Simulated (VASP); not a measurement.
Pr2F: single point with PBE

The system is Pr2F.

```
CELL_PARAMETERS angstrom
0.00000 3.56156 3.56156
3.56156 0.00000 3.56156
3.56156 3.56156 0.00000
ATOMIC_POSITIONS crystal
Pr 0.25000 0.25000 0.25000
Pr 0.75000 0.75000 0.75000
F 0.00000 0.00000 0.00000
```

The cell was built from a structure type or drawn by symmetry, and may not be a known phase.

```
Program                : VASP 6.6.1
Task                   : single point
Functional             : PBE
Potentials or basis    : VASP PAW PBE potentials, release 64 (Pr, F)
Cutoff                 : 520 eV
k mesh                 : 4 × 4 × 4
Occupations            : gaussian, width 0.1 eV
Spin                   : no spin polarisation
Dipole correction      : no
Further INCAR settings : ALGO = Normal; EDIFF = 1e-07; NBANDS = 24
```

```yaml
Pressure: -8.5 GPa
Band_gap_on_the_k_mesh: zero (an odd number of electrons rules out a gap without spin polarisation)
```

Levels at points of the mesh, in eV from the Fermi level:
| k point | band 14 | band 15 | band 16 | band 17 | band 18 | band 19 |
| --- | --- | --- | --- | --- | --- | --- |
| (0.00, 0.00, 0.00) | -0.72 | -0.72 | 0.08 | 0.08 | 0.08 | 0.08 |
| (0.50, 0.00, 0.00) | -0.05 | -0.05 | 0.05 | 0.05 | 0.07 | 0.07 |
| (0.50, 0.50, 0.00) | -0.26 | -0.09 | -0.07 | -0.01 | 0.00 | 0.00 |

Run time: 100 s on 1 thread of Intel(R) Xeon(R) 6975P-C (Granite Rapids), with other jobs on the host, peak memory 0.24 GiB.

Caveat: the k points lie up to 0.38 Å⁻¹ apart, too coarse for converged energies and pressures of a metal; spin-orbit coupling is left out, which moves the levels of the heavy elements; an odd number of electrons without spin polarisation forces a metal; a magnetic or distorted state may lie lower; the run has no spin polarisation; semilocal functionals describe open f shells poorly, which spoils levels, moments and volumes. Spin polarisation is off, so any magnetic state and its effect on volume and gap are missing.
